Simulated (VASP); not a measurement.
# Mg2Si (Fm-3m) in VASP: notebook

Aim: see how the results for Mg2Si move with the level of theory and the settings. Levels: HSE06, PBE-based screened hybrid with 30 % exact exchange. Tasks: single point.

Everything below comes from runs of VASP 6.6.1. Logs are shortened: lines on timing, memory, paths and dates and some standing lists are left out, and cuts for length are marked.

**1. The cell of the first run**

The structure is cubic, space group Fm-3m (No. 225). Conventional cell: a = 6.338 Å, b = 6.338 Å, c = 6.338 Å, α = 90.00°, β = 90.00°, γ = 90.00°. Within 3.6 Å of Mg (site symmetry -43m) lie 4 Si at 2.74 Å and 6 Mg at 3.17 Å. Si (site symmetry m-3m) has 8 Mg at 2.74 Å within 3.6 Å.

**2. Single point, HSE06**

File POSCAR:

```
Mg2Si
1.0
    0.0000000000      3.1689705500      3.1689705500
    3.1689705500      0.0000000000      3.1689705500
    3.1689705500      3.1689705500      0.0000000000
Mg Si
2 1
Direct
    0.2500000000      0.2500000000      0.2500000000
    0.7500000000      0.7500000000      0.7500000000
    0.0000000000      0.0000000000      0.0000000000
```

File INCAR.step1:

```
PREC = Accurate
ENCUT = 520
EDIFF = 1E-5
ISMEAR = 0
SIGMA = 0.01
LREAL = False
LASPH = True
NELM = 120
ALGO = Normal
ISIF = 2
LWAVE = True
GGA = PE
NBANDS = 11
GGA_COMPAT = False
```

File INCAR.step2:

```
PREC = Accurate
ENCUT = 520
EDIFF = 1E-6
ISMEAR = 0
SIGMA = 0.01
LREAL = False
LASPH = True
NELM = 120
ALGO = Normal
ISIF = 2
LWAVE = False
LCHARG = True
GGA = PE
LHFCALC = True
HFSCREEN = 0.2079
PRECFOCK = Normal
LELF = True
LVHAR = True
ISTART = 1
NBANDS = 11
GGA_COMPAT = False
```

File KPOINTS:

```
regular mesh
0
Gamma
  4 4 4
```

Potentials or basis: VASP PAW PBE potentials, release 64 (Mg, Si).

Launch:

```bash
cat potpaw_PBE.64/Mg/POTCAR potpaw_PBE.64/Si/POTCAR > POTCAR
cp INCAR.step1 INCAR
mpirun -np 1 vasp_std > vasp.out
cp INCAR.step2 INCAR
mpirun -np 1 vasp_std > vasp.out
```

OUTCAR:

```text
PREC = Accurate
   ENCUT = 520
   EDIFF = 1E-6
   ISMEAR = 0
   LREAL = False
   LASPH = True
   NELM = 120
   ISIF = 2
   GGA = PE
   LHFCALC = True
   HFSCREEN = 0.2079
   PRECFOCK = Normal
   ISTART = 1

 ion  position               nearest neighbor table
   1  0.250  0.250  0.250-   3 2.74   3 2.74   3 2.74   3 2.74   2 3.17   2 3.17   2 3.17   2 3.17
                             2 3.17   2 3.17
   2  0.750  0.750  0.750-   3 2.74   3 2.74   3 2.74   3 2.74   1 3.17   1 3.17   1 3.17   1 3.17
                             1 3.17   1 3.17
   3  0.000  0.000  0.000-   2 2.74   2 2.74   2 2.74   1 2.74   1 2.74   1 2.74   2 2.74   1 2.74

  LATTYP: Found a face centered cubic cell.
 ALAT       =     6.3379411000

  Lattice vectors:

 A1 = (   0.0000000000,   3.1689705500,   3.1689705500)
 A2 = (   3.1689705500,   0.0000000000,   3.1689705500)
 A3 = (   3.1689705500,   3.1689705500,   0.0000000000)

Analysis of symmetry for initial positions (statically):
=====================================================================
 Subroutine PRICEL returns:
 Original cell was already a primitive cell.

 Routine SETGRP: Setting up the symmetry group for a
 face centered cubic supercell.

 Subroutine GETGRP returns: Found 48 space group operations
 (whereof 48 operations were pure point group operations)
 out of a pool of 48 trial point group operations.

The static configuration has the point symmetry O_h .

Analysis of symmetry for dynamics (positions and initial velocities):
=====================================================================
 Subroutine PRICEL returns:
 Original cell was already a primitive cell.

 Routine SETGRP: Setting up the symmetry group for a
 face centered cubic supercell.

 Subroutine GETGRP returns: Found 48 space group operations
 (whereof 48 operations were pure point group operations)
 out of a pool of 48 trial point group operations.

The dynamic configuration has the point symmetry O_h .

 Subroutine INISYM returns: Found 48 space group operations
 (whereof 48 operations are pure point group operations),
 and found     1 'primitive' translations

----------------------------------------------------------------------------------------

                                     Primitive cell

  volume of cell :      63.6480

  direct lattice vectors                    reciprocal lattice vectors
     0.000000000  3.168970550  3.168970550    -0.157779945  0.157779945  0.157779945
[... 90 lines left out ...]
     AMIX     =   0.40;   BMIX     =  1.00
     AMIX_MAG =   1.60;   BMIX_MAG =  1.00
  volume/ion in A,a.u.               =      21.22       143.17
  Fermi-wavevector in a.u.,A,eV,Ry     =   0.820056  1.549680  9.149798  0.672491
  Thomas-Fermi vector in A             =   1.930970
   LORBIT       =      0    0 simple, 1 ext, 2 COOP (PROOUT), +10 PAW based schemes
   GGA     = PE    functional components
   LHFCALC =     T    Hartree Fock is set to
   PRECFOCK=normal    Normal, Fast or Accurate (Low or Medium for compatibility)
   ENCUT4O =  -1.0   cutoff for four orbital integrals eV
   NKREDX  =     1    reduce k-point grid by
   NKREDY  =     1    reduce k-point grid by
   NKREDZ  =     1    reduce k-point grid by
   AEXX    =    0.2500 exact exchange contribution
   HFSCREEN=    0.2079 screening length (either q_TF or 0.3 A-1)
   HFSCREENC=   0.2079 screening length for correlation (either q_TF or 0.3 A-1)
   ENCUTFOCK=  -1.0 apply spherical cutoff to Coloumb kernel
   IVDW    =     0    specifies the selected vdW correction
   LEPSILON=     F    determine dielectric tensor
   LRPA    =     F    only Hartree local field effects (RPA)
 non-spin polarized calculation
 Gauss-broadening in eV      SIGMA  =   0.01
  energy-cutoff  :      520.00
  volume of cell :       63.65
 maximum number of plane-waves:      1724
 NGX is ok and might be reduce to    36

 number of electron       8.0000000 magnetization

 Free energy of the ion-electron system (eV)
  ---------------------------------------------------
  ext. energy  EPLUGINS =         0.00000000
  ---------------------------------------------------
  free energy    TOTEN  =        -9.74827554 eV

  energy without entropy =       -9.74827554  energy(sigma->0) =       -9.74827554

 E-fermi :   3.4596     XC(G=0):  -7.3505

 val. band max:        3.4044239671   @ k =   0.0000   0.0000   0.0000
 cond. band min:       3.9719428626   @ k =   0.5000   0.5000   0.0000
 fundamental gap:      0.5675188955
 Fermi energy:         3.4596077027

 k-point     1 :       0.0000    0.0000    0.0000
  band No.  band energies     occupation
      1      -6.8510      2.00000
      2       3.4044      2.00000
      3       3.4044      2.00000
      4       3.4044      2.00000
      5       5.9612      0.00000
      6       6.5370      0.00000
      7       6.5370      0.00000
      8       6.5370      0.00000
      9       9.8123      0.00000
     10       9.8123      0.00000
     11      10.8566      0.00000
[... 85 lines left out ...]
 k-point     8 :      -0.2500    0.5000    0.2500
  band No.  band energies     occupation
      1      -4.5342      2.00000
      2      -0.5850      2.00000
      3      -0.5850      2.00000
      4       0.4779      2.00000
      5       6.5932      0.00000
      6       7.6609      0.00000
      7       7.6609      0.00000
      8       8.0058      0.00000
      9      12.8870      0.00000
     10      12.8870      0.00000
     11      12.9133      0.00000

------------------------ aborting loop because EDIFF is reached ----------------------------------------

  FORCE on cell =-STRESS in cart. coord.  units (eV):
  Direction    XX          YY          ZZ          XY          YZ          ZX
  --------------------------------------------------------------------------------------
  -------------------------------------------------------------------------------------
  Total       -0.0934703     -0.0934703     -0.0934703     -0.0000000      0.0000000      0.0000000
  in kB       -2.3528783     -2.3528783     -2.3528783     -0.0000000      0.0000000      0.0000000
  external PRESSURE =      -2.3528783 kB  Pullay stress =       0.0000000 kB

 VOLUME and BASIS-vectors are now :
 -----------------------------------------------------------------------------
  energy-cutoff  :      520.00
  volume of cell :       63.65
      direct lattice vectors                 reciprocal lattice vectors
     0.000000000  3.168970550  3.168970550    -0.157779945  0.157779945  0.157779945
     3.168970550  0.000000000  3.168970550     0.157779945 -0.157779945  0.157779945
     3.168970550  3.168970550  0.000000000     0.157779945  0.157779945 -0.157779945

 POSITION                                       TOTAL-FORCE (eV/Angst)
 -----------------------------------------------------------------------------------
      1.58449      1.58449      1.58449        -0.000000     -0.000000      0.000000
      4.75346      4.75346      4.75346         0.000000      0.000000     -0.000000
      0.00000      0.00000      0.00000         0.000000      0.000000      0.000000
 -----------------------------------------------------------------------------------
    total drift:                                0.000093      0.000022      0.000047

  FREE ENERGIE OF THE ION-ELECTRON SYSTEM (eV)
  ---------------------------------------------------
  free  energy   TOTEN  =        -9.7482755361 eV

  energy  without entropy=       -9.7482755361  energy(sigma->0) =       -9.74827554
```

OUTCAR.step1:

```text
PREC = Accurate
   ENCUT = 520
   EDIFF = 1E-5
   ISMEAR = 0
   LREAL = False
[... 321 lines left out ...]
      1.58449      1.58449      1.58449        -0.000000     -0.000000      0.000000
      4.75346      4.75346      4.75346         0.000000     -0.000000     -0.000000
      0.00000      0.00000      0.00000         0.000000      0.000000      0.000000
 -----------------------------------------------------------------------------------
    total drift:                               -0.000000     -0.000000     -0.000000

  FREE ENERGIE OF THE ION-ELECTRON SYSTEM (eV)
  ---------------------------------------------------
  free  energy   TOTEN  =        -8.7547845229 eV

  energy  without entropy=       -8.7547845229  energy(sigma->0) =       -8.75478452
```

OSZICAR.step1:

```text
N       E                     dE             d eps       ncg     rms          rms(c)
DAV:   1     0.757573329341E+01    0.75757E+01   -0.25595E+03   176   0.519E+02
DAV:   2    -0.875047575915E+01   -0.16326E+02   -0.15558E+02   218   0.765E+01
DAV:   3    -0.936300775474E+01   -0.61253E+00   -0.61091E+00   228   0.112E+01
DAV:   4    -0.936844672834E+01   -0.54390E-02   -0.54376E-02   221   0.131E+00
DAV:   5    -0.936851702223E+01   -0.70294E-04   -0.70292E-04   211   0.139E-01    0.362E+00
DAV:   6    -0.883157784410E+01    0.53694E+00   -0.10769E+00   185   0.350E+00    0.202E+00
DAV:   7    -0.875412309146E+01    0.77455E-01   -0.43989E-01   194   0.238E+00    0.962E-01
DAV:   8    -0.875486336588E+01   -0.74027E-03   -0.17186E-02   206   0.664E-01    0.264E-01
DAV:   9    -0.875468761989E+01    0.17575E-03   -0.68981E-04   210   0.117E-01    0.143E-01
DAV:  10    -0.875479976136E+01   -0.11214E-03   -0.30119E-04   197   0.755E-02    0.666E-02
DAV:  11    -0.875478803947E+01    0.11722E-04   -0.18605E-05   137   0.176E-02    0.361E-02
DAV:  12    -0.875478452290E+01    0.35166E-05   -0.20049E-05   185   0.171E-02
   1 F= -.87547845E+01 E0= -.87547845E+01  d E =-.523077E-29
```

It took 4.9 min on 1 thread of Intel Xeon 8259CL, shared host; peak memory 0.31 GiB.

What came out:

- Free energy: -9.7483 eV
- Pressure: -0.2 GPa
- Band gap on the k mesh: 0.57 eV (least direct gap 2.56 eV)

Caveat: the k points lie up to 0.43 Å⁻¹ apart; the PAW data sets were made with another functional, which shifts forces and pressure a little. A k mesh can miss the band edges.

**3. Single point, PBE-based screened hybrid with 30 % exact exchange**

POSCAR is that of step 2.

File INCAR.step1:

```
PREC = Accurate ; ENCUT = 520
EDIFF = 1E-5 ; ISMEAR = 0
SIGMA = 0.01 ; LREAL = F
LASPH = T ; NELM = 120
ALGO = Normal ; ISIF = 2
LWAVE = T ; LCHARG = F
GGA = PE ; NBANDS = 11
GGA_COMPAT = F
```

File INCAR.step2:

```
PREC = Accurate ; ENCUT = 520
EDIFF = 1E-6 ; ISMEAR = 0
SIGMA = 0.01 ; LREAL = F
LASPH = T ; NELM = 120
ALGO = Normal ; ISIF = 2
LWAVE = F ; LCHARG = F
GGA = PE ; LHFCALC = T
AEXX = 0.3 ; HFSCREEN = 0.5
PRECFOCK = Normal ; ISTART = 1
NBANDS = 11 ; GGA_COMPAT = F
```

KPOINTS is that of step 2.

Potentials or basis: VASP PAW PBE potentials, release 64 (Mg, Si).

Launch:

```bash
cat potpaw_PBE.64/Mg/POTCAR potpaw_PBE.64/Si/POTCAR > POTCAR
cp INCAR.step1 INCAR
mpirun -np 1 vasp_std > vasp.out
cp INCAR.step2 INCAR
mpirun -np 1 vasp_std > vasp.out
```

It took 5.2 min on 1 thread of Intel Xeon 8259CL, shared host; peak memory 0.31 GiB.

Results (log left out):

```yaml
Free_energy: -9.3171 eV
Pressure: 0.1 GPa
Band_gap_on_the_k_mesh: 0.33 eV (least direct gap 2.23 eV)
```

Levels at points of the mesh, in eV from the valence-band top:
| k point | band 1 | band 2 | band 3 | band 4 | band 5 | band 6 | band 7 | band 8 | band 9 |
| --- | --- | --- | --- | --- | --- | --- | --- | --- | --- |
| (0.00, 0.00, 0.00) | -9.91 | 0.00 | 0.00 | 0.00 | 2.23 | 2.82 | 2.82 | 2.82 | 6.02 |
| (0.50, 0.00, 0.00) | -8.35 | -5.07 | -0.75 | -0.75 | 1.52 | 2.79 | 2.79 | 5.34 | 8.50 |
| (0.50, 0.50, 0.00) | -7.75 | -4.73 | -2.08 | -2.08 | 0.33 | 0.57 | 8.48 | 8.48 | 8.98 |

Caveat: the k points lie up to 0.43 Å⁻¹ apart; the PAW data sets were made with another functional, which shifts forces and pressure a little. A k mesh can miss the band edges.
